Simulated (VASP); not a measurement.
A run of VASP 6.6.1 is set up as follows.

INCAR

```
  PREC = Accurate
  ENCUT = 600
  EDIFF = 1E-6
  ISMEAR = 0
  SIGMA = 0.1
  LREAL = False
  LASPH = True
  NELM = 200
  ALGO = Normal
  ISIF = 2
  LWAVE = False
  LCHARG = False
  ISPIN = 2
  MAGMOM = 0 0 0 1 1 1
  LORBIT = 11
  GGA = PE
  NBANDS = 25
  GGA_COMPAT = False
```

File KPOINTS:

```
Automatic mesh
0
Gamma
  6 6 4
```

Contents of POSCAR:

```
AlB2N3
1.0
    3.6121488939      0.0000000000      0.0000000000
   -1.8060744470      3.1282127044      0.0000000000
    0.0000000000      0.0000000000      4.2244366063
Al B N
1 2 3
Direct
    0.0000000000      0.0000000000      0.0000000000
    0.0000000000      0.0000000000      0.5000000000
    0.6666666667      0.3333333333      0.5000000000
    0.3333333333      0.6666666667      0.0000000000
    0.6666666667      0.3333333333      0.0000000000
    0.3333333333      0.6666666667      0.5000000000
```

Potentials or basis: VASP PAW PBE potentials, release 64 (Al, B, N).

The run is started by

```console
$ cat potpaw_PBE.64/Al/POTCAR potpaw_PBE.64/B/POTCAR potpaw_PBE.64/N/POTCAR > POTCAR
$ mpirun -np 1 vasp_std > vasp.out
```

(1) Estimate the pressure.

(2) What does it give for the net moment?

(3) Estimate the band gap on the k mesh.

## Answers

(1) -0.3 GPa.

(2) 0.00 μB per cell.

(3) zero (filled and empty bands overlap).

Caveat: the k points lie up to 0.37 Å⁻¹ apart, too coarse for converged energies and pressures of a metal.

Time and hardware: the PBE single point behind this (6 atoms in its input) needed 43 s on one MPI rank of Intel Xeon 8481C. The host was shared, so the time is rough.
